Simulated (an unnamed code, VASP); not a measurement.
**Two plane-wave programs on SnO2**

Contents of INCAR:

```
PREC = Accurate
ENCUT = 520
EDIFF = 1E-6
ISMEAR = 0
SIGMA = 0.02
LREAL = False
LASPH = True
NELM = 80
ALGO = Normal
ISIF = 2
LWAVE = False
LCHARG = False
GGA = PE
NBANDS = 20
```

File KPOINTS:

```
Automatic mesh
0
Gamma
  12 12 12
```

Contents of POSCAR:

```
SnO2
1.0
    1.6019409131      0.9248810174      4.6836021427
   -1.6019409131      0.9248810174      4.6836021427
    0.0000000000     -1.8497620348      4.6836021427
Sn O
1 2
Direct
    0.5000000000      0.5000000000      0.5000000000
    0.2159096929      0.2159096929      0.2159096929
    0.7840903071      0.7840903071      0.7840903071
```

Input for the unnamed code:

```yaml
crystal:
  lattice:
    - [1.6019409131, 0.9248810174, 4.6836021427]
    - [-1.6019409131, 0.9248810174, 4.6836021427]
    - [0.0, -1.8497620348, 4.6836021427]
  atoms:
    - { symbol: Sn, position: [0.5, 0.5, 0.5] }
    - { symbol: O, position: [0.2159096929, 0.2159096929, 0.2159096929] }
    - { symbol: O, position: [0.7840903071, 0.7840903071, 0.7840903071] }
basis:
  ecutwfc: 420
kpoints:
  mp_grid: { grid: [12, 12, 12] }
hamiltonian:
  xc: pbe
scf:
  occupations: { method: gaussian, width: 0.02 }
output:
  forces: true
  stress: true
  eigenvalues: true
```

Alike in both runs: task single point; functional PBE; k mesh 12 × 12 × 12; occupations gaussian, width 0.02 eV; no spin polarisation.

|  | VASP | unnamed code |
| --- | --- | --- |
| version | VASP 6.6.1 | unnamed code |
| potentials or method | VASP PAW PBE potentials, release 64 (Sn_d, O) | scalar-relativistic, plane waves, PAW |
| plane-wave cutoff (eV) | 520 | 420 |
| valence electrons in the cell | 26 | 26 |

```tsv
	VASP	unnamed code	unnamed code less VASP
gap on the k mesh at the Fermi level (eV)	2.48	2.48	+0.003
least direct gap on the mesh (eV)	3.96	3.96	-0.003
pressure (GPa)	41.5	40.6	-0.85
traceless stress, the component that is largest in VASP (GPa)	-13.81	-13.07	+0.740
rms of the force components (eV/Å)	2.520	2.492	-0.0283
```

Atom by atom the forces differ by 0.028 eV/Å (rms over components). Both programs put the cell under a high pressure, so it lies far from rest at this level. The functional is the same, so the differences come from potentials, cutoffs and numerics.
